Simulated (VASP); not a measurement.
## MnSi: single point with PBEsol

Crystal: MnSi.

```
CELL_PARAMETERS angstrom
4.47148 0.00000 0.00000
0.00000 4.47148 0.00000
0.00000 0.00000 4.47148
ATOMIC_POSITIONS crystal
Mn 0.13701 0.13701 0.13701
Mn 0.36299 0.86299 0.63701
Mn 0.63701 0.36299 0.86299
Mn 0.86299 0.63701 0.36299
Si 0.84537 0.84537 0.84537
Si 0.65463 0.15463 0.34537
Si 0.34537 0.65463 0.15463
Si 0.15463 0.34537 0.65463
```

```yaml
Program: VASP 6.6.1
Task: single point
Functional: PBEsol
Potentials_or_basis: VASP PAW PBE potentials, release 64 (Mn_pv, Si)
Cutoff: 520 eV
k_mesh: 8 × 8 × 8
Occupations: gaussian, width 0.05 eV
Spin: collinear spin, ferromagnetic start
Starting_moments: "[1.0, 1.0, 1.0, 1.0, 0.0, 0.0, 0.0, 0.0] μB"
Dipole_correction: no
Further_INCAR_settings: ALGO = Normal; EDIFF = 1e-07; NBANDS = 48
```

```
Pressure                                              : 0.2 GPa
Largest force                                         : 0.017 eV/Å
Net moment                                            : 3.74 μB per cell
Site moments                                          : Mn +0.98; Si -0.04 μB
Valence electrons inside the program's atomic spheres : Mn 12.09; Si 1.67
```

Forces in eV/Å, atoms in the order of the input:
```
Mn   0.010  0.010  0.010
Mn  -0.010 -0.010  0.010
Mn   0.010 -0.010 -0.010
Mn  -0.010  0.010 -0.010
Si  -0.001 -0.001 -0.001
Si   0.001  0.001 -0.001
Si  -0.001  0.001  0.001
Si   0.001 -0.001  0.001
```

Levels at points of the mesh, in eV from the Fermi level:
Spin up:
| k point | band 32 | band 33 | band 34 | band 35 | band 36 | band 37 | band 38 | band 39 | band 40 | band 41 |
| --- | --- | --- | --- | --- | --- | --- | --- | --- | --- | --- |
| (0.00, 0.00, 0.00) | -0.30 | -0.30 | -0.30 | -0.21 | -0.21 | 0.87 | 0.87 | 0.87 | 3.22 | 3.22 |
| (0.50, 0.00, 0.00) | -1.28 | -0.54 | -0.54 | -0.03 | -0.03 | 0.35 | 0.35 | 1.95 | 1.95 | 2.39 |
| (0.50, 0.50, 0.00) | -1.29 | -1.02 | -1.02 | -0.50 | -0.50 | 0.84 | 0.84 | 1.42 | 1.42 | 2.98 |
| (0.50, 0.50, 0.50) | -0.89 | -0.64 | -0.64 | -0.64 | -0.64 | 0.67 | 0.67 | 0.67 | 0.67 | 5.59 |
Spin down:
```csv
k point,band 29,band 30,band 31,band 32,band 33,band 34,band 35,band 36
"(0.00, 0.00, 0.00)",-1.47,-1.47,-1.47,0.64,0.64,0.64,0.96,0.96
"(0.50, 0.00, 0.00)",-1.26,-1.26,-0.48,-0.48,0.56,0.56,0.90,0.90
"(0.50, 0.50, 0.00)",-0.67,-0.67,-0.57,-0.57,-0.30,-0.30,0.56,0.56
"(0.50, 0.50, 0.50)",0.03,0.03,0.03,0.03,0.20,0.20,0.20,0.20
```

It used 310 s of CPU time on 1 thread of Intel Xeon 8481C, with other jobs on the host.

Caveat: the PAW data sets were made with another functional, which shifts forces and pressure a little.
